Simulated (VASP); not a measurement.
# Ca32HO32 (a cell with a defect) in VASP: single point with PBEsol

Aim: the single point of Ca32HO32 (a cell with a defect) with PBEsol.

Everything below comes from runs of VASP 6.6.1. Logs are shortened: lines on timing, memory, paths and dates and some standing lists are left out, and cuts for length are marked.

### Step 1. The cell of the first run

The cell holds a defect, 65 atoms: a = 9.535 Å, b = 9.535 Å, c = 9.535 Å, α = 90.00°, β = 90.00°, γ = 90.00°.

### Step 2. Single point, PBEsol

The input, INCAR:

```
PREC     = Accurate       # precision mode
ENCUT    = 520            # plane-wave cutoff, eV
EDIFF    = 1E-6           # SCF threshold, eV
ISMEAR   = -1             # smearing method
SIGMA    = 0.05           # smearing width, eV
LREAL    = Auto         
LASPH    = True           # aspherical terms in the spheres
NELM     = 60             # most SCF steps
ALGO     = Normal         # electronic algorithm
ISIF     = 2              # what is computed and relaxed
LWAVE    = False          # write WAVECAR
LCHARG   = False          # write CHGCAR
GGA      = PS             # functional
NBANDS   = 294            # bands
NELECT   = 512.0        
ISYM     = 0
```

The input, KPOINTS:

```
Automatic mesh
0
Gamma
  1 1 1
  0.25 0.25 0.25
```

The input, POSCAR:

```
Ca32HO32
1.0
    9.5352000000      0.0000000000      0.0000000000
    0.0000000000      9.5352000000      0.0000000000
    0.0000000000      0.0000000000      9.5352000000
O Ca H
32 32 1
Direct
    0.2514130000      0.0036200000      0.0035920000
    0.2500980000      0.0010990000      0.5019610000
    0.2500990000      0.5019900000      0.0010680000
    0.2499270000      0.4958020000      0.4957720000
    0.7514700000      0.0013460000      0.0013190000
    0.7503990000      0.0010000000      0.5004730000
    0.7504000000      0.5004990000      0.0009730000
    0.7498950000      0.4996610000      0.4996340000
    0.0034160000      0.2516080000      0.0035940000
    0.0009000000      0.2502910000      0.5019660000
    0.0011540000      0.7516670000      0.0013170000
    0.0008150000      0.7505930000      0.5004660000
    0.5017830000      0.2502980000      0.0010760000
    0.4956200000      0.2501180000      0.4958050000
    0.5003010000      0.7505990000      0.0009730000
    0.4994690000      0.7500880000      0.4996350000
    0.0034170000      0.0036230000      0.2515810000
    0.0011530000      0.0013450000      0.7516400000
    0.0009010000      0.5019960000      0.2502630000
    0.0008150000      0.5004940000      0.7505640000
    0.5017840000      0.0011050000      0.2502670000
    0.5003000000      0.0010030000      0.7505690000
    0.4956230000      0.4958340000      0.2500890000
    0.4994700000      0.4996640000      0.7500590000
    0.2537400000      0.2539480000      0.2539210000
    0.2504580000      0.2506590000      0.7549160000
    0.2504610000      0.7549440000      0.2506320000
    0.2505210000      0.7506510000      0.7506240000
    0.7547150000      0.2506660000      0.2506380000
    0.7504540000      0.2507160000      0.7506290000
    0.7504540000      0.7506580000      0.2506860000
    0.7503420000      0.7505330000      0.7505040000
    0.0011680000      0.0013680000      0.0013410000
    0.9996880000      0.9998860000      0.5020410000
    0.9996880000      0.5020680000      0.9998570000
    0.0002380000      0.5009590000      0.5009310000
    0.5018700000      0.9998940000      0.9998630000
    0.5007690000      0.0004300000      0.5009340000
    0.5007710000      0.5009660000      0.0004020000
    0.4986780000      0.4988720000      0.4988420000
    0.2522620000      0.2524670000      0.9955650000
    0.2456880000      0.2458760000      0.5197530000
    0.2507250000      0.7532360000      0.9982380000
    0.2504530000      0.7513850000      0.5028300000
    0.7530250000      0.2509230000      0.9982450000
    0.7511830000      0.2506420000      0.5028290000
    0.7506630000      0.7508650000      0.9996830000
    0.7498200000      0.7500120000      0.5014920000
    0.2522640000      0.9955920000      0.2524410000
    0.2507240000      0.9982670000      0.7532080000
    0.2456900000      0.5197780000      0.2458440000
    0.2504540000      0.5028570000      0.7513560000
    0.7530260000      0.9982760000      0.2508960000
    0.7506620000      0.9997130000      0.7508370000
    0.7511860000      0.5028590000      0.2506150000
    0.7498210000      0.5015220000      0.7499850000
    0.9953820000      0.2524650000      0.2524370000
    0.9980660000      0.2509180000      0.7532110000
    0.9980670000      0.7532410000      0.2508910000
    0.9995170000      0.7508590000      0.7508310000
    0.5195200000      0.2459030000      0.2458710000
    0.5026610000      0.2506450000      0.7513620000
    0.5026610000      0.7513900000      0.2506160000
    0.5013250000      0.7500160000      0.7499860000
    0.3129690000      0.3133210000      0.3133010000
```

Potentials or basis: VASP PAW PBE potentials, release 64 (O, Ca_sv, H).

Run with:

```console
cat potpaw_PBE.64/O/POTCAR potpaw_PBE.64/Ca_sv/POTCAR potpaw_PBE.64/H/POTCAR > POTCAR
mpirun -np 1 vasp_std > vasp.out
```

OUTCAR:

```text
PREC = Accurate
   ENCUT = 520
   EDIFF = 1E-6
   ISMEAR = -1
   LREAL = Auto
   LASPH = True
   NELM = 60
   ISIF = 2
   GGA = PS
   NELECT = 512.0
   ISYM = 0

 ion  position               nearest neighbor table
   1  0.251  0.004  0.004-  41 2.37  49 2.37  33 2.39  50 2.39  43 2.39  37 2.39
   2  0.250  0.001  0.502-  42 2.34  49 2.38  44 2.38  34 2.39  38 2.39  50 2.40
   3  0.250  0.502  0.001-  51 2.34  41 2.38  52 2.38  35 2.39  39 2.39  43 2.40
   4  0.250  0.496  0.496-  40 2.37  36 2.38  42 2.39  51 2.39  44 2.44  52 2.44
   5  0.751  0.001  0.001-  53 2.38  45 2.38  37 2.38  33 2.38  47 2.39  54 2.39
   6  0.750  0.001  0.500-  34 2.38  53 2.38  38 2.38  46 2.38  54 2.39  48 2.39
[... 16 lines left out ...]
  23  0.496  0.496  0.250-  40 2.37  39 2.38  61 2.39  51 2.39  63 2.44  55 2.44
  24  0.499  0.500  0.750-  52 2.37  62 2.37  39 2.39  56 2.39  64 2.39  40 2.40
  25  0.254  0.254  0.254-  65 0.98  49 2.46  41 2.46  57 2.46  61 2.54  51 2.54  42 2.54
  26  0.250  0.251  0.755-  42 2.24  41 2.29  52 2.40  62 2.41  58 2.41  50 2.41
  27  0.250  0.755  0.251-  51 2.24  49 2.29  44 2.40  63 2.41  59 2.41  43 2.41
  28  0.251  0.751  0.751-  43 2.36  50 2.36  52 2.36  44 2.36  64 2.39  60 2.39
  29  0.755  0.251  0.251-  61 2.24  57 2.29  46 2.40  55 2.40  53 2.41  45 2.41
  30  0.750  0.251  0.751-  58 2.36  45 2.36  62 2.36  46 2.36  56 2.39  54 2.39
  31  0.750  0.751  0.251-  59 2.36  53 2.36  63 2.36  55 2.36  48 2.39  47 2.39
[... 31 lines left out ...]
  63  0.503  0.751  0.251-  31 2.36  16 2.37  15 2.38  21 2.38  27 2.41  23 2.44
  64  0.501  0.750  0.750-  32 2.37  16 2.39  24 2.39  28 2.39  15 2.39  22 2.39
  65  0.313  0.313  0.313-  25 0.98

IMPORTANT INFORMATION: All symmetrisations will be switched off!
NOSYMM: (Re-)initialisation of all symmetry stuff for point group C_1.

----------------------------------------------------------------------------------------

                                     Primitive cell

  volume of cell :     866.9408

  direct lattice vectors                    reciprocal lattice vectors
     9.535200000  0.000000000  0.000000000     0.104874570  0.000000000  0.000000000
     0.000000000  9.535200000  0.000000000     0.000000000  0.104874570  0.000000000
     0.000000000  0.000000000  9.535200000     0.000000000  0.000000000  0.104874570

  length of vectors
     9.535200000  9.535200000  9.535200000     0.104874570  0.104874570  0.104874570

  position of ions in fractional coordinates (direct lattice)
     0.251413000  0.003620000  0.003592000
     0.250098000  0.001099000  0.501961000
     0.250099000  0.501990000  0.001068000
     0.249927000  0.495802000  0.495772000
     0.751470000  0.001346000  0.001319000
     0.750399000  0.001000000  0.500473000
[... 57 lines left out ...]
     0.501325000  0.750016000  0.749986000
     0.312969000  0.313321000  0.313301000

  ion indices of the primitive-cell ions
   primitive index   ion index
                 1           1
                 2           2
                 3           3
                 4           4
                 5           5
                 6           6
[... 57 lines left out ...]
                64          64
                65          65

----------------------------------------------------------------------------------------

 KPOINTS: Automatic mesh

Automatic generation of k-mesh.
 Grid dimensions read from file:
 generate k-points for:    1    1    1

 Generating k-lattice:

  Cartesian coordinates                     Fractional coordinates (reciprocal lattice)
     0.104874570  0.000000000  0.000000000     1.000000000  0.000000000  0.000000000
     0.000000000  0.104874570  0.000000000     0.000000000  1.000000000  0.000000000
     0.000000000  0.000000000  0.104874570     0.000000000  0.000000000  1.000000000

  Length of vectors
     0.104874570  0.104874570  0.104874570

  Shift w.r.t. Gamma in fractional coordinates (k-lattice)
     0.250000000  0.250000000  0.250000000

 Subroutine IBZKPT returns following result:
 ===========================================

 Found      4 irreducible k-points:

 Following reciprocal coordinates:
            Coordinates               Weight
  0.250000  0.250000  0.250000      2.000000
 -0.250000  0.250000  0.250000      2.000000
 -0.250000 -0.250000  0.250000      2.000000
  0.250000 -0.250000  0.250000      2.000000
   k-points           NKPTS =      4   k-points in BZ     NKDIM =      4   number of bands    NBANDS=    294
   number of dos      NEDOS =    301   number of ions     NIONS =     65
   total plane-waves  NPLWV = 373248
   dimension x,y,z NGX =    72 NGY =   72 NGZ =   72
   dimension x,y,z NGXF=   144 NGYF=  144 NGZF=  144
   ions per type =              32  32   1
   NGX,Y,Z   is equivalent  to a cutoff of  12.55, 12.55, 12.55 a.u.
   NGXF,Y,Z  is equivalent  to a cutoff of  25.11, 25.11, 25.11 a.u.
 SYSTEM =  unknown system
   PREC   = accura    normal or accurate (medium, high low for compatibility)
   ISTART =      0    job   : 0-new  1-cont  2-samecut
   ICHARG =      2    charge: 1-file 2-atom 10-const
   ISPIN  =      1    spin polarized calculation?
   LNONCOLLINEAR =      F non collinear calculations
   LSORBIT =      F    spin-orbit coupling
   LASPH  =      T    aspherical Exc in radial PAW
   ENCUT  =  520.0 eV  38.22 Ry    6.18 a.u.  17.73 17.73 17.73*2*pi/ulx,y,z
   NELM   =     60;   NELMIN=  2; NELMDL= -5     # of ELM steps
   EDIFF  = 0.1E-05   stopping-criterion for ELM
   LREAL  =      T    real-space projection
   EDIFFG = 0.1E-04   stopping-criterion for IOM
   NSW    =      0    number of steps for IOM
   IBRION =     -1    ionic relax: 0-MD 1-quasi-New 2-CG
   NFREE  =      0    steps in history (QN), initial steepest desc. (CG)
   ISIF   =      2    stress and relaxation
   ISYM   =      0    0-nonsym 1-usesym 2-fastsym
   POTIM  = 0.5000    time-step for ionic-motion
   TEBEG  =    0.0;   TEEND  =   0.0 temperature during run
   PSTRESS=    0.0 pullay stress
   NELECT =     512.0000    total number of electrons
   NUPDOWN=      -1.0000    fix difference up-down
   EMIN   =  10.00;   EMAX   =-10.00  energy-range for DOS
   EFERMI =   0.00;   METHOD = LEGACY
   ISMEAR =    -1;   SIGMA  =   0.05  broadening in eV -4-tet -1-fermi 0-gaus
   EFERMI_NEDOS =   21; number of points for ismear=-14 and -15
   IALGO  =     38    algorithm
   IMIX   =      4    mixing-type and parameters
     AMIX     =   0.40;   BMIX     =  1.00
     AMIX_MAG =   1.60;   BMIX_MAG =  1.00
  volume/ion in A,a.u.               =      13.34        90.01
  Fermi-wavevector in a.u.,A,eV,Ry     =   1.373520  2.595577 25.668172  1.886557
  Thomas-Fermi vector in A             =   2.499030
   LORBIT       =      0    0 simple, 1 ext, 2 COOP (PROOUT), +10 PAW based schemes
   GGA     = PS    functional components
   LHFCALC =     F    Hartree Fock is set to
   AEXX    =    0.0000 exact exchange contribution
   IVDW    =     0    specifies the selected vdW correction
   LEPSILON=     F    determine dielectric tensor
   LRPA    =     F    only Hartree local field effects (RPA)
 non-spin polarized calculation
  energy-cutoff  :      520.00
  volume of cell :      866.94
 maximum number of plane-waves:     23336
 NGX is ok and might be reduce to    70

 number of electron     511.9999902 magnetization

 Free energy of the ion-electron system (eV)
  ---------------------------------------------------
  ext. energy  EPLUGINS =         0.00000000
  ---------------------------------------------------
  free energy    TOTEN  =      -435.84766263 eV

  energy without entropy =     -435.84766263  energy(sigma->0) =     -435.84766263

 E-fermi :   3.4121     XC(G=0): -10.8508

 val. band max:        2.1570299478   @ k =  -0.2500   0.2500   0.2500
 cond. band min:       6.3086285496   @ k =   0.2500   0.2500   0.2500
 fundamental gap:      4.1515986019
 Fermi energy:         3.4120882572

 k-point     1 :       0.2500    0.2500    0.2500
  band No.  band energies     occupation
      1     -35.0041      2.00000
      2     -34.9805      2.00000
      3     -34.9803      2.00000
      4     -34.9690      2.00000
      5     -34.9524      2.00000
      6     -34.9523      2.00000
[... 260 lines left out ...]
    267       7.8241      0.00000
    268       7.8241      0.00000

 k-point     2 :      -0.2500    0.2500    0.2500
  band No.  band energies     occupation
      1     -35.0041      2.00000
      2     -34.9805      2.00000
      3     -34.9802      2.00000
      4     -34.9692      2.00000
      5     -34.9524      2.00000
      6     -34.9523      2.00000
[... 260 lines left out ...]
    267       7.8160      0.00000
    268       7.8268      0.00000

 k-point     3 :      -0.2500   -0.2500    0.2500
  band No.  band energies     occupation
      1     -35.0041      2.00000
      2     -34.9804      2.00000
      3     -34.9803      2.00000
      4     -34.9692      2.00000
      5     -34.9524      2.00000
      6     -34.9523      2.00000
[... 260 lines left out ...]
    267       7.8160      0.00000
    268       7.8268      0.00000

 k-point     4 :       0.2500   -0.2500    0.2500
  band No.  band energies     occupation
      1     -35.0041      2.00000
      2     -34.9804      2.00000
      3     -34.9803      2.00000
      4     -34.9692      2.00000
      5     -34.9524      2.00000
      6     -34.9523      2.00000
[... 260 lines left out ...]
    267       7.8160      0.00000
    268       7.8268      0.00000
 [bands above 268 left out]

------------------------ aborting loop because EDIFF is reached ----------------------------------------

  FORCE on cell =-STRESS in cart. coord.  units (eV):
  Direction    XX          YY          ZZ          XY          YZ          ZX
  --------------------------------------------------------------------------------------
  -------------------------------------------------------------------------------------
  Total        0.5300059      0.5247441      0.5278966     -1.4119920     -1.4234203     -1.4121297
  in kB        0.9794942      0.9697700      0.9755961     -2.6094766     -2.6305970     -2.6097310
  external PRESSURE =       0.9749534 kB  Pullay stress =       0.0000000 kB

 VOLUME and BASIS-vectors are now :
 -----------------------------------------------------------------------------
  energy-cutoff  :      520.00
  volume of cell :      866.94
      direct lattice vectors                 reciprocal lattice vectors
     9.535200000  0.000000000  0.000000000     0.104874570  0.000000000  0.000000000
     0.000000000  9.535200000  0.000000000     0.000000000  0.104874570  0.000000000
     0.000000000  0.000000000  9.535200000     0.000000000  0.000000000  0.104874570

 POSITION                                       TOTAL-FORCE (eV/Angst)
 -----------------------------------------------------------------------------------
      2.39727      0.03452      0.03425        -0.000286     -0.000971     -0.000732
      2.38473      0.01048      4.78630         0.000076     -0.003306     -0.000106
      2.38474      4.78658      0.01018         0.000055      0.000141     -0.003429
      2.38310      4.72757      4.72729        -0.000152     -0.004167     -0.003751
      7.16542      0.01283      0.01258         0.001780     -0.000001     -0.000116
      7.15520      0.00954      4.77211        -0.001463      0.000292     -0.000267
[... 57 lines left out ...]
      4.78023      7.15155      7.15127        -0.001210      0.000268      0.000329
      2.98422      2.98758      2.98739         0.080839      0.079237      0.079150
 -----------------------------------------------------------------------------------
    total drift:                               -0.005188     -0.002526     -0.002201

  FREE ENERGIE OF THE ION-ELECTRON SYSTEM (eV)
  ---------------------------------------------------
  free  energy   TOTEN  =      -435.8476626257 eV

  energy  without entropy=     -435.8476626256  energy(sigma->0) =     -435.84766263
```

Run time: 39 min. Hardware: 1 thread of AMD EPYC 7R13 (Zen 3), shared host; peak memory 1.1 GiB.

Results:

```yaml
Free_energy: -435.8477 eV
Largest_force: 0.138 eV/Å
```

Forces in eV/Å, atoms in the order of the input:
```
O    0.000 -0.001 -0.001
O    0.000 -0.003  0.000
O    0.000  0.000 -0.003
O    0.000 -0.004 -0.004
O    0.002  0.000  0.000
O   -0.001  0.000  0.000
O   -0.002  0.000  0.001
O   -0.002  0.001  0.001
O    0.000  0.001  0.000
O   -0.003  0.001  0.000
O    0.000  0.001  0.001
O    0.000 -0.001  0.000
O    0.000  0.002 -0.003
O   -0.004  0.001 -0.004
O    0.000 -0.001  0.000
O    0.003 -0.001  0.002
O    0.000  0.000  0.000
O    0.000  0.001  0.001
O   -0.003  0.000  0.001
O   -0.001  0.000 -0.002
O    0.000 -0.003  0.002
O    0.000  0.000 -0.001
O   -0.004 -0.003  0.001
O    0.002  0.001 -0.001
O   -0.079 -0.080 -0.080
O    0.001  0.000  0.005
O    0.001  0.005  0.000
O   -0.001 -0.002 -0.003
O    0.007  0.001  0.001
O   -0.002 -0.001 -0.001
O   -0.002 -0.001 -0.001
O   -0.002 -0.001 -0.001
Ca   0.002  0.002  0.002
Ca   0.000  0.000 -0.001
Ca   0.000 -0.001  0.000
Ca  -0.002  0.000  0.000
Ca  -0.001  0.000  0.000
Ca   0.000 -0.001  0.000
Ca   0.000  0.000 -0.002
Ca   0.004  0.004  0.004
Ca  -0.001 -0.001  0.024
Ca   0.000  0.000 -0.011
Ca   0.000  0.002  0.003
Ca   0.000 -0.005 -0.003
Ca   0.002  0.000  0.003
Ca  -0.005  0.000 -0.002
Ca   0.001  0.001  0.001
Ca   0.000  0.000 -0.002
Ca  -0.001  0.024 -0.001
Ca   0.000  0.002  0.002
Ca   0.000 -0.011  0.000
Ca   0.000 -0.003 -0.005
Ca   0.001  0.003  0.000
Ca   0.001  0.001  0.000
Ca  -0.005 -0.003  0.000
Ca   0.000 -0.002  0.000
Ca   0.024 -0.001 -0.001
Ca   0.003  0.000  0.001
Ca   0.003  0.001  0.000
Ca   0.002  0.001  0.001
Ca  -0.011  0.000  0.000
Ca  -0.002  0.000 -0.005
Ca  -0.002 -0.005  0.000
Ca  -0.001  0.000  0.000
H    0.081  0.079  0.079
```

Levels at points of the mesh, in eV from the Fermi level:
```tsv
k point	band 252	band 253	band 254	band 255	band 256	band 257	band 258	band 259	band 260	band 261
(0.25, 0.25, 0.25)	-1.42	-1.42	-1.42	-1.26	-1.26	2.90	3.02	3.02	3.49	3.52
```

Caveat: the cell carries a net charge on a neutralising background, which shifts energy and pressure; the cell is charged against a uniform background, so pressure and absolute levels hang on convention; the PAW data sets were made with another functional, which shifts forces and pressure a little.
